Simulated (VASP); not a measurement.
Wanted: the native input for a VASP 6.6.1 run.

| Property | Result |
| --- | --- |
| Task | single point |
| Functional | PBEsol |
| Potentials or basis | VASP PAW PBE potentials, release 64 (Sc_sv, Al) |
| Cutoff | 520 eV |
| k mesh | 12 × 12 × 6 |
| Occupations | gaussian, width 0.1 eV |
| Spin | no spin polarisation |
| Dipole correction | no |
| Further INCAR settings | ALGO = Fast; EDIFF = 1e-06; NBANDS = 34 |

The structure of Sc2Al lies in POSCAR:

```
Sc2Al
1.0
    4.7595187803      0.0000000000      0.0000000000
   -2.3797593902      4.1218641736      0.0000000000
    0.0000000000      0.0000000000      5.9420871395
Sc Al
4 2
Direct
    0.0000000000      0.0000000000      0.0000000000
    0.0000000000      0.0000000000      0.5000000000
    0.3333333333      0.6666666667      0.7500000000
    0.6666666667      0.3333333333      0.2500000000
    0.3333333333      0.6666666667      0.2500000000
    0.6666666667      0.3333333333      0.7500000000
```

The input as run:

INCAR

```
PREC = Accurate ; ENCUT = 520
EDIFF = 1E-6 ; ISMEAR = 0
SIGMA = 0.1 ; LREAL = False
LASPH = True ; NELM = 80
ALGO = Fast ; ISIF = 2
LWAVE = False ; LCHARG = True
GGA = PS ; LELF = True
LVHAR = True ; NBANDS = 34
```

KPOINTS

```
regular mesh
0
Gamma
  12 12 6
```

Potentials or basis: VASP PAW PBE potentials, release 64 (Sc_sv, Al).

Launch:

```bash
$ cat potpaw_PBE.64/Sc_sv/POTCAR potpaw_PBE.64/Al/POTCAR > POTCAR
$ mpirun -np 1 vasp_std > vasp.out
```

Results of the run:

- Pressure: 5.2 GPa
- Band gap on the k mesh: zero (bands 25 and 26 overlap by 0.84 eV)

Caveat: the cell stands under pressure; the PAW data sets were made with another functional, which shifts forces and pressure a little.

It took 12 min on 1 thread of Intel(R) Xeon(R) Platinum 8175M CPU @ 2.50GHz (Skylake/Cascade Lake), on a shared host, peak memory 0.39 GiB.
